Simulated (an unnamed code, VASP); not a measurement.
# One calculation of HfN, two programs

The input INCAR:

```
PREC = Accurate
ENCUT = 520
EDIFF = 1E-7
ISMEAR = 1
SIGMA = 0.1
LREAL = F
LASPH = T
NELM = 100
ALGO = Normal
ISIF = 2
LWAVE = F
LCHARG = F
GGA = CA
NBANDS = 23
```

File KPOINTS:

```
regular mesh
0
Gamma
  8 8 4
```

File POSCAR:

```
HfN
1.0
    3.1886618282      0.0000000000      0.0000000000
   -1.5943258268      2.7614563750      0.0000000000
    0.0000000000      0.0000000000      5.5114051556
Hf N
2 2
Direct
    0.6666666667      0.3333333333      0.7500000000
    0.3333333333      0.6666666667      0.2500000000
    0.0000000000      0.0000000000      0.0000000000
    0.0000000000      0.0000000000      0.5000000000
```

Input for the unnamed code:

```yaml
crystal:
  lattice:
    - [3.1886618282328016, 0.0, 0.0]
    - [-1.5943258267625389, 2.7614563750385144, 0.0]
    - [0.0, 0.0, 5.511405155641543]
  atoms:
    - { symbol: Hf, position: [0.6666666666666666, 0.3333333333333333, 0.75] }
    - { symbol: Hf, position: [0.3333333333333333, 0.6666666666666666, 0.25] }
    - { symbol: "N", position: [0.0, 0.0, 0.0] }
    - { symbol: "N", position: [0.0, 0.0, 0.5] }
basis:
  ecutwfc: 557.833418042754
kpoints:
  mp_grid:
    grid: [8, 8, 4]
hamiltonian:
  xc: lda
  pseudopotentials:
    kind: paw
scf:
  convergence:
    dr2_threshold: 1.0e-09
  occupations:
    method: cold
    width: 0.1
output:
  stress: true
```

Alike in both runs: task single point; functional LDA; k mesh 8 × 8 × 4; no spin polarisation.

|  | VASP | unnamed code |
| --- | --- | --- |
| version | VASP 6.6.1 | unnamed code |
| potentials or method | VASP PAW LDA potentials, release 64 (Hf_pv, N), cutoff 520 eV | plane waves, PAW |
| occupations | methfessel-paxton of order 1, width 0.1 eV | cold, width 0.1 eV |
| valence electrons in the cell | 30 | 62 |

|  | VASP | unnamed code | unnamed code less VASP |
| --- | --- | --- | --- |
| pressure (GPa) | -21.7 | -20.6 | +1.12 |
| traceless stress, the component that is largest in VASP (GPa) | -0.18 | -0.13 | +0.045 |

LDA's correlation is that of Perdew and Zunger in VASP and of Perdew and Wang (1992) in the unnamed code. VASP's potentials hold 30 valence electrons a cell and the unnamed code's 62, so a difference there can come from the potentials and not from the codes. The unnamed code's warnings: stress scf threshold loose, structure snapped to symmetry.

Spin-orbit coupling is off throughout.
